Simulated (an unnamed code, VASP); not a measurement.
CoSi in VASP and in the unnamed code

```xyz
2
Lattice="1.3272 0.7663 3.6478 -1.3272 0.7663 3.6478 0.0000 -1.5325 3.6478" Properties=species:S:1:pos:R:3 pbc="T T T"
Co    0.0000    0.0000    0.0000
Si    0.0000    0.0000    5.4717
```

Alike in both runs: functional PBE; k mesh 12 × 12 × 12; occupations gaussian, width 0.1 eV; collinear spin.

The unnamed code relaxed the structure, and its values are those at the end. VASP's run is a single point on that final structure, the one shown.

```csv
,VASP,unnamed code
version,VASP 6.6.1,unnamed code
potentials or method,"VASP PAW PBE potentials, release 64 (Co, Si)","scalar-relativistic, plane waves, PAW"
plane-wave cutoff (eV),600,420
valence electrons in the cell,13,21
```

|  | VASP | unnamed code | unnamed code less VASP |
| --- | --- | --- | --- |
| gap on the k mesh at the Fermi level (eV) | none | none | - |
| pressure (GPa) | -0.4 | 0.1 | +0.45 |
| net moment per atom (μB) | 0.00 | 0.12 | +0.120 |
| size of the moment on the site where the two differ most (μB) | 0.00 | 0.28 | +0.277 |

The net moments are unlike, so the other rows may belong to different states. Site moments also hang on the region over which each program counts them. A gap of «none» marks a metal or a gap that the smearing closes. VASP's potentials hold 13 valence electrons a cell and the unnamed code's 21, so a difference there can come from the potentials and not from the codes.

How long it took:

- unnamed code: 36 s of wall time on 1 thread of an Intel Xeon 6975P-C (Granite Rapids), started by `dft run input.yaml --threads 1 --pin off --max-ram 2560MiB --backend cpu --events-out ev --progress --plain --runs-dir out`.

Each run was timed once on a host shared with other jobs, which can slow it. The unnamed code's time covers its whole relaxation, of 7 steps. The unnamed code was a development build.
